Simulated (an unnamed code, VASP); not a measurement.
One calculation of MnMo7S16, two programs

The input INCAR:

```
PREC = Accurate
ENCUT = 520
EDIFF = 1E-6
ISMEAR = 0
SIGMA = 0.05
LREAL = Auto
LASPH = True
NELM = 150
ALGO = Normal
ISIF = 2
LWAVE = False
LCHARG = False
ISPIN = 2
MAGMOM = 3 0 0 0 0 0 0 0 0 0 0 0 0 0 0 0 0 0 0 0 0 0 0 0
LORBIT = 11
LMAXMIX = 4
GGA = PS
NBANDS = 126
LUSENCCL = False
```

File KPOINTS:

```
Automatic mesh
0
Gamma
  3 3 2
```

The input POSCAR:

```
MnMo7S16
1.0
    6.3379961000      0.0000000000      0.0000000000
   -3.1689980000      5.4888656000      0.0000000000
    0.0000000000      0.0000000000     12.3240000000
Mn Mo S
1 7 16
Direct
    0.1666666667      0.3333333333      0.2500000000
    0.1697462015      0.8348731008      0.2500000000
    0.6651268992      0.3302537985      0.2500000000
    0.6651268992      0.8348731008      0.2500000000
    0.3333870012      0.1666129988      0.7500000000
    0.3333870012      0.6667740025      0.7500000000
    0.8332259975      0.1666129988      0.7500000000
    0.8333333333      0.6666666667      0.7500000000
    0.1666666667      0.3333333333      0.6244031799
    0.1666596227      0.8333298114      0.6243234383
    0.6666701886      0.3333403773      0.6243234383
    0.6666701886      0.8333298114      0.6243234383
    0.3353504292      0.1646495708      0.1238619008
    0.3353504292      0.6707008585      0.1238619008
    0.8292991415      0.1646495708      0.1238619008
    0.8333333333      0.6666666667      0.1253273794
    0.1666666667      0.3333333333      0.8755968201
    0.1666596227      0.8333298114      0.8756765617
    0.6666701886      0.3333403773      0.8756765617
    0.6666701886      0.8333298114      0.8756765617
    0.3353504292      0.1646495708      0.3761380992
    0.3353504292      0.6707008585      0.3761380992
    0.8292991415      0.1646495708      0.3761380992
    0.8333333333      0.6666666667      0.3746726206
```

Input for the unnamed code:

```yaml
crystal:
  lattice:
    - [6.3379961, 0.0, 0.0]
    - [-3.168998, 5.4888656, 0.0]
    - [0.0, 0.0, 12.324]
  atoms:
    - { symbol: Mn, position: [0.1666666667, 0.3333333333, 0.25], spin: 3.0 }
    - { symbol: Mo, position: [0.1697462015, 0.8348731008, 0.25] }
    - { symbol: Mo, position: [0.6651268992, 0.3302537985, 0.25] }
    - { symbol: Mo, position: [0.6651268992, 0.8348731008, 0.25] }
    - { symbol: Mo, position: [0.3333870012, 0.1666129988, 0.75] }
    - { symbol: Mo, position: [0.3333870012, 0.6667740025, 0.75] }
    - { symbol: Mo, position: [0.8332259975, 0.1666129988, 0.75] }
    - { symbol: Mo, position: [0.8333333333, 0.6666666667, 0.75] }
    - { symbol: S, position: [0.1666666667, 0.3333333333, 0.6244031799] }
    - { symbol: S, position: [0.1666596227, 0.8333298114, 0.6243234383] }
    - { symbol: S, position: [0.6666701886, 0.3333403773, 0.6243234383] }
    - { symbol: S, position: [0.6666701886, 0.8333298114, 0.6243234383] }
    - { symbol: S, position: [0.3353504292, 0.1646495708, 0.1238619008] }
    - { symbol: S, position: [0.3353504292, 0.6707008585, 0.1238619008] }
    - { symbol: S, position: [0.8292991415, 0.1646495708, 0.1238619008] }
    - { symbol: S, position: [0.8333333333, 0.6666666667, 0.1253273794] }
    - { symbol: S, position: [0.1666666667, 0.3333333333, 0.8755968201] }
    - { symbol: S, position: [0.1666596227, 0.8333298114, 0.8756765617] }
    - { symbol: S, position: [0.6666701886, 0.3333403773, 0.8756765617] }
    - { symbol: S, position: [0.6666701886, 0.8333298114, 0.8756765617] }
    - { symbol: S, position: [0.3353504292, 0.1646495708, 0.3761380992] }
    - { symbol: S, position: [0.3353504292, 0.6707008585, 0.3761380992] }
    - { symbol: S, position: [0.8292991415, 0.1646495708, 0.3761380992] }
    - { symbol: S, position: [0.8333333333, 0.6666666667, 0.3746726206] }
basis:
  ecutwfc: 420
  ecutrho_ratio: 4
kpoints:
  mp_grid: { grid: [3, 3, 2] }
hamiltonian:
  xc: pbesol
scf:
  occupations: { method: gaussian, width: 0.05 }
output:
  forces: true
  stress: true
  eigenvalues: true
  populations: true
  hubbard: { sites: [{ site: 0, l: d }] }
  write_density: true
  write_potential: true
  elf: true
  volumetric_format: npy
magnetization:
  spin_polarized: true
```

Alike in both runs: task single point; functional PBEsol; k mesh 3 × 3 × 2; occupations gaussian, width 0.05 eV; collinear spin.

|  | VASP | unnamed code |
| --- | --- | --- |
| version | VASP 6.6.1 | unnamed code |
| potentials or method | VASP PAW PBE potentials, release 64 (Mn_pv, Mo_sv, S) | scalar-relativistic, plane waves, PAW |
| plane-wave cutoff (eV) | 520 | 420 |
| valence electrons in the cell | 207 | 209 |

The unnamed code gave:

* gap on the k mesh at the Fermi level (eV): none
* pressure (GPa): -2.9
* traceless stress, the component that is largest in VASP (GPa): 1.06
* rms of the force components (eV/Å): 0.308
* net moment per atom (μB): 0.04
* size of the moment on the site where the two differ most (μB): 1.53

Task: Estimate VASP's values.

Result: gap on the k mesh at the Fermi level (eV): none; pressure (GPa): -2.9; traceless stress, the component that is largest in VASP (GPa): 1.05; rms of the force components (eV/Å): 0.306; net moment per atom (μB): 0.04; size of the moment on the site where the two differ most (μB): 1.57.

VASP's potentials were made for PBE, not for PBEsol. Site moments also hang on the region over which each program counts them. Atom by atom the forces differ by 0.002 eV/Å (rms over components). A gap of «none» marks a metal or a gap that the smearing closes. VASP's potentials hold 207 valence electrons a cell and the unnamed code's 209, so a difference there can come from the potentials and not from the codes.

The k mesh is coarse, so the values compare programs but aren't converged.

Run times:

- unnamed code: 12 s of wall time on 8 threads of an Intel Xeon 6975P-C (Granite Rapids), started by `dft run input.yaml --threads 8 --pin off --max-ram 16384MiB --backend cpu --events-out ev --progress --plain --runs-dir out`.

Each time is that of a single run on a shared host, so it is rough. A time includes anything else that the run computed. The unnamed code was a development build. These times show the scale of the cost.
